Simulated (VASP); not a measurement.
# BeS (F-43m) in VASP: G0W0 quasiparticle levels with PBE

Aim: the G0W0 quasiparticle levels of BeS with PBE.

Program: VASP 6.6.1. These are calculated values, not measurements. Logs are shortened: lines on timing, memory, paths and dates and some standing lists are left out, and cuts for length are marked.

**1. The cell of the first run**

It takes space group F-43m (No. 216, cubic). Conventional cell: a = 4.869 Å, b = 4.869 Å, c = 4.869 Å, α = 90.00°, β = 90.00°, γ = 90.00°. Be (site symmetry -43m) has 4 S at 2.11 Å within 2.8 Å. S (site symmetry -43m) has 4 Be at 2.11 Å within 2.8 Å.

**2. G0W0 quasiparticle levels, PBE**

POSCAR reads:

```
BeS
1.0
    0.0000000000      2.4343062304      2.4343062304
    2.4343062304      0.0000000000      2.4343062304
    2.4343062304      2.4343062304      0.0000000000
Be S
1 1
Direct
    0.0000000000      0.0000000000      0.0000000000
    0.2500000000      0.2500000000      0.2500000000
```

INCAR.step1 reads:

```
SYSTEM = BeS
  ALGO = Normal
  EDIFF = 1E-8
  ENCUT = 500
  GGA = PE
  ISMEAR = 0
  LASPH = .True.
  LCHARG = .False.
  LREAL = .False.
  LWAVE = .True.
  NELM = 100
  PREC = Accurate
  SIGMA = 0.01
```

INCAR.step2 reads:

```
SYSTEM = BeS
  ALGO = Exact
  EDIFF = 1E-8
  ENCUT = 500
  GGA = PE
  ISMEAR = 0
  ISTART = 1
  LASPH = .True.
  LCHARG = .False.
  LOPTICS = .True.
  LREAL = .False.
  LWAVE = .True.
  NBANDS = 42
  NELM = 1
  PREC = Accurate
  SIGMA = 0.01
```

INCAR.step3 reads:

```
SYSTEM = BeS
  ALGO = EVGW0
  EDIFF = 1E-8
  ENCUT = 500
  ENCUTGW = 150.0
  GGA = PE
  ISMEAR = 0
  ISTART = 1
  LASPH = .True.
  LCHARG = .False.
  LREAL = .False.
  LWAVE = .False.
  NBANDS = 42
  NBANDSGW = 12
  NELMGW = 1
  NOMEGA = 48
  PREC = Accurate
  PRECFOCK = Fast
  SIGMA = 0.01
```

KPOINTS reads:

```
k-points
0
Gamma
  10 10 10
  0 0 0
```

Potentials or basis: VASP PAW PBE potentials, release 64 (Be_GW, S_GW).

Run with:

```sh
cat potpaw_PBE.64/Be_GW/POTCAR potpaw_PBE.64/S_GW/POTCAR > POTCAR
cp INCAR.step1 INCAR
mpirun -np 1 vasp_std > vasp.out
cp INCAR.step2 INCAR
mpirun -np 1 vasp_std > vasp.out
cp INCAR.step3 INCAR
mpirun -np 1 vasp_std > vasp.out
```

OUTCAR:

```text
SYSTEM = BeS
   EDIFF = 1E-8
   ENCUT = 500
   ENCUTGW = 150.0
   GGA = PE
   ISMEAR = 0
   ISTART = 1
   LASPH = .True.
   LREAL = .False.
   NELMGW = 1
   PREC = Accurate
   PRECFOCK = Fast

 ion  position               nearest neighbor table
   1  0.000  0.000  0.000-   2 2.11   2 2.11   2 2.11   2 2.11
   2  0.250  0.250  0.250-   1 2.11   1 2.11   1 2.11   1 2.11

  LATTYP: Found a face centered cubic cell.
 ALAT       =     4.8686124608

  Lattice vectors:

 A1 = (   0.0000000000,   2.4343062304,   2.4343062304)
 A2 = (   2.4343062304,   0.0000000000,   2.4343062304)
 A3 = (   2.4343062304,   2.4343062304,   0.0000000000)

Analysis of symmetry for initial positions (statically):
=====================================================================
 Subroutine PRICEL returns:
 Original cell was already a primitive cell.

 Routine SETGRP: Setting up the symmetry group for a
 face centered cubic supercell.

 Subroutine GETGRP returns: Found 24 space group operations
 (whereof 24 operations were pure point group operations)
 out of a pool of 48 trial point group operations.

The static configuration has the point symmetry T_d .

Analysis of symmetry for dynamics (positions and initial velocities):
=====================================================================
 Subroutine PRICEL returns:
 Original cell was already a primitive cell.

 Routine SETGRP: Setting up the symmetry group for a
 face centered cubic supercell.

 Subroutine GETGRP returns: Found 24 space group operations
 (whereof 24 operations were pure point group operations)
 out of a pool of 48 trial point group operations.

The dynamic configuration has the point symmetry T_d .

 Subroutine INISYM returns: Found 24 space group operations
 (whereof 24 operations are pure point group operations),
 and found     1 'primitive' translations

----------------------------------------------------------------------------------------

                                     Primitive cell

  volume of cell :      28.8507

  direct lattice vectors                    reciprocal lattice vectors
     0.000000000  2.434306230  2.434306230    -0.205397330  0.205397330  0.205397330
     2.434306230  0.000000000  2.434306230     0.205397330 -0.205397330  0.205397330
     2.434306230  2.434306230  0.000000000     0.205397330  0.205397330 -0.205397330

  length of vectors
     3.442628886  3.442628886  3.442628886     0.355758611  0.355758611  0.355758611

  position of ions in fractional coordinates (direct lattice)
     0.000000000  0.000000000  0.000000000
     0.250000000  0.250000000  0.250000000

  ion indices of the primitive-cell ions
   primitive index   ion index
                 1           1
                 2           2

----------------------------------------------------------------------------------------

 KPOINTS: k-points

Automatic generation of k-mesh.
 Grid dimensions read from file:
 generate k-points for:   10   10   10

 Generating k-lattice:

  Cartesian coordinates                     Fractional coordinates (reciprocal lattice)
    -0.020539733  0.020539733  0.020539733     0.100000000  0.000000000  0.000000000
     0.020539733 -0.020539733  0.020539733     0.000000000  0.100000000  0.000000000
     0.020539733  0.020539733 -0.020539733     0.000000000  0.000000000  0.100000000

  Length of vectors
     0.035575861  0.035575861  0.035575861

  Shift w.r.t. Gamma in fractional coordinates (k-lattice)
     0.000000000  0.000000000  0.000000000

 Subroutine IBZKPT returns following result:
 ===========================================

 Found     47 irreducible k-points:

 Following reciprocal coordinates:
            Coordinates               Weight
  0.000000  0.000000  0.000000      1.000000
  0.100000  0.000000  0.000000      8.000000
  0.200000  0.000000  0.000000      8.000000
  0.300000  0.000000  0.000000      8.000000
  0.400000  0.000000  0.000000      8.000000
  0.500000  0.000000  0.000000      4.000000
[... 16 lines left out ...]
  0.300000  0.300000  0.000000      6.000000
  0.400000  0.300000  0.000000     24.000000
 [... further k-points ...]
   k-points           NKPTS =     47   k-points in BZ     NKDIM =   1000   number of bands    NBANDS=     42
   number of dos      NEDOS =    301   number of ions     NIONS =      2
   total plane-waves  NPLWV =  21952
   dimension x,y,z NGX =    28 NGY =   28 NGZ =   28
   dimension x,y,z NGXF=    56 NGYF=   56 NGZF=   56
   ions per type =               1   1
   NGX,Y,Z   is equivalent  to a cutoff of  13.52, 13.52, 13.52 a.u.
   NGXF,Y,Z  is equivalent  to a cutoff of  27.04, 27.04, 27.04 a.u.
 SYSTEM =  BeS
   PREC   = accura    normal or accurate (medium, high low for compatibility)
   ISTART =      1    job   : 0-new  1-cont  2-samecut
   ICHARG =      0    charge: 1-file 2-atom 10-const
   ISPIN  =      1    spin polarized calculation?
   LNONCOLLINEAR =      F non collinear calculations
   LSORBIT =      F    spin-orbit coupling
   LASPH  =      T    aspherical Exc in radial PAW
   ENCUT  =  500.0 eV  36.75 Ry    6.06 a.u.   6.28  6.28  6.28*2*pi/ulx,y,z
   NELM   =     60;   NELMIN=  2; NELMDL=  0     # of ELM steps
   EDIFF  = 0.1E-07   stopping-criterion for ELM
   LREAL  =      F    real-space projection
   EDIFFG = 0.1E-06   stopping-criterion for IOM
   NSW    =      0    number of steps for IOM
   IBRION =     -1    ionic relax: 0-MD 1-quasi-New 2-CG
   NFREE  =      0    steps in history (QN), initial steepest desc. (CG)
   ISIF   =      0    stress and relaxation
   ISYM   =      3    0-nonsym 1-usesym 2-fastsym
   POTIM  = 0.5000    time-step for ionic-motion
   TEBEG  =    0.0;   TEEND  =   0.0 temperature during run
   PSTRESS=    0.0 pullay stress
   NELECT =       8.0000    total number of electrons
   NUPDOWN=      -1.0000    fix difference up-down
   EMIN   =  10.00;   EMAX   =-10.00  energy-range for DOS
   EFERMI =   0.00;   METHOD = LEGACY
   ISMEAR =     0;   SIGMA  =   0.01  broadening in eV -4-tet -1-fermi 0-gaus
   EFERMI_NEDOS =   21; number of points for ismear=-14 and -15
   IALGO  =     38    algorithm
   IMIX   =      4    mixing-type and parameters
     AMIX     =   0.40;   BMIX     =  1.00
     AMIX_MAG =   1.60;   BMIX_MAG =  1.00
  volume/ion in A,a.u.               =      14.43        97.35
  Fermi-wavevector in a.u.,A,eV,Ry     =   1.067545  2.017368 15.505918  1.139653
  Thomas-Fermi vector in A             =   2.203165
   LORBIT       =      0    0 simple, 1 ext, 2 COOP (PROOUT), +10 PAW based schemes
   GGA     = PE    functional components
   LHFCALC =     T    Hartree Fock is set to
   PRECFOCK=fast      Normal, Fast or Accurate (Low or Medium for compatibility)
   ENCUT4O =  -1.0   cutoff for four orbital integrals eV
   NKREDX  =     1    reduce k-point grid by
   NKREDY  =     1    reduce k-point grid by
   NKREDZ  =     1    reduce k-point grid by
   AEXX    =    1.0000 exact exchange contribution
   HFSCREEN=    0.0000 screening length (either q_TF or 0.3 A-1)
   HFSCREENC=   0.0000 screening length for correlation (either q_TF or 0.3 A-1)
   ENCUTFOCK=  -1.0 apply spherical cutoff to Coloumb kernel
   IVDW    =     0    specifies the selected vdW correction
   LEPSILON=     F    determine dielectric tensor
   LRPA    =     F    only Hartree local field effects (RPA)
   LRPAFORCE           =     F    calculate RPA forces
   ENCUTGW             = 150.0    cutoff for response function in eV
   ENCUTGWSOFT         = 120.0    soft cutoff for Coulomb kernel in GW response function in eV
   ENCUTLF             =  -1.0    cutoff for local field effects
   NELMGW              =     1    number of iterations in solving QP/BSE equation
   NELMHF              =     1    number of iterations in the inner HF iteration
   NKREDLFX            =     1    NKREDLFY  =   1   NKREDLFZ  =   1
 non-spin polarized calculation
 Gauss-broadening in eV      SIGMA  =   0.01
  energy-cutoff  :      500.00
  volume of cell :       28.85
 maximum number of plane-waves:       754
 NGX is ok and might be reduce to    28
  NGX = 16; NGY = 16; NGZ = 16
   NGX = 13   NGY = 13   NGZ = 13
 maximum number of plane-waves:       129

 QP shifts <psi_nk| G(iteration)W_0 |psi_nk>: iteration 1
 for sc-GW calculations column KS-energies equals QP-energies in previous step
 and V_xc(KS)=  KS-energies - (<T + V_ion + V_H > + <T+V_H+V_ion>^1  + <V_x>^1)

 k-point   1 :       0.0000    0.0000    0.0000
  band No.  KS-energies  QP-energies   sigma(KS)   V_xc(KS)     V^pw_x(r,r')   Z            occupation Imag(sigma)

      1      -9.9448     -10.7383     -13.8886     -12.8001     -21.3244       0.7289       2.0000       1.5395
      2       3.6759       3.0119     -14.5432     -13.7007     -16.3980       0.7881       2.0000       0.0582
      3       3.6759       3.0119     -14.5432     -13.7007     -16.3980       0.7881       2.0000       0.0582
      4       3.6759       3.0119     -14.5432     -13.7007     -16.3980       0.7881       2.0000       0.0582
      5       9.3298      10.3236      -9.2806     -10.5235      -5.3153       0.7996       0.0000      -0.0866
      6       9.3298      10.3236      -9.2806     -10.5235      -5.3153       0.7996       0.0000      -0.0866
      7       9.3298      10.3236      -9.2806     -10.5235      -5.3153       0.7996       0.0000      -0.0866
      8       9.4618      10.1519      -9.5630     -10.4250      -5.4019       0.8005       0.0000      -0.0923
      9      16.3007      17.4591      -9.9442     -11.4376      -4.9670       0.7757       0.0000      -0.2264
     10      16.3007      17.4591      -9.9442     -11.4376      -4.9670       0.7757       0.0000      -0.2264
     11      18.4751      18.7309      -8.2038      -8.5404      -2.3425       0.7598       0.0000      -0.4745
     12      20.1634      20.5918      -8.1415      -8.6888      -2.2649       0.7827       0.0000      -0.5853

 k-point   2 :       0.1000    0.0000    0.0000
  band No.  KS-energies  QP-energies   sigma(KS)   V_xc(KS)     V^pw_x(r,r')   Z            occupation Imag(sigma)
[... 353 lines left out ...]
      1      -8.3791      -8.9893     -14.3421     -13.4975     -21.3897       0.7225       2.0000       1.2031
      2      -0.4454      -1.4510     -13.4103     -12.0687     -16.5645       0.7496       2.0000       0.1307
      3       1.2626       0.3965     -13.5429     -12.4188     -16.0224       0.7704       2.0000       0.0876
      4       1.5193       0.6740     -13.6942     -12.6001     -16.1160       0.7725       2.0000       0.0833
      5       7.7470       8.3974      -8.7746      -9.5756      -5.0934       0.8120       0.0000      -0.0781
      6       9.5125      10.2781      -9.0692     -10.0209      -5.1270       0.8044       0.0000      -0.0884
      7      13.7215      14.8064     -10.0716     -11.4957      -4.9985       0.7618       0.0000      -0.1725
      8      13.8466      14.9646     -10.0122     -11.4817      -4.9094       0.7608       0.0000      -0.1766
      9      17.2833      18.2106     -10.3945     -11.6298      -4.6393       0.7506       0.0000      -0.3689
     10      18.7240      19.9770     -10.3899     -12.0236      -4.7518       0.7669       0.0000      -0.4301
     11      20.3286      21.2220      -9.2117     -10.3808      -2.9958       0.7642       0.0000      -0.6571
     12      22.3450      23.3874     -10.2341     -11.5817      -3.7954       0.7736       0.0000      -0.9435

 [... further k-points ...]
```

Wall time 20 min (1 thread of Intel Xeon 6975P-C (Granite Rapids), shared host); peak memory 1.2 GiB.

What came out:

- Quasiparticle gap: 4.34 eV
- Least direct quasiparticle gap: 7.16 eV
- Band gap of the starting levels on the mesh: 3.13 eV
- Least direct gap of the starting levels on the mesh: 5.65 eV

Caveat: bands, screening cutoff and mesh are small and nothing is extrapolated, so the quasiparticle values aren't converged.
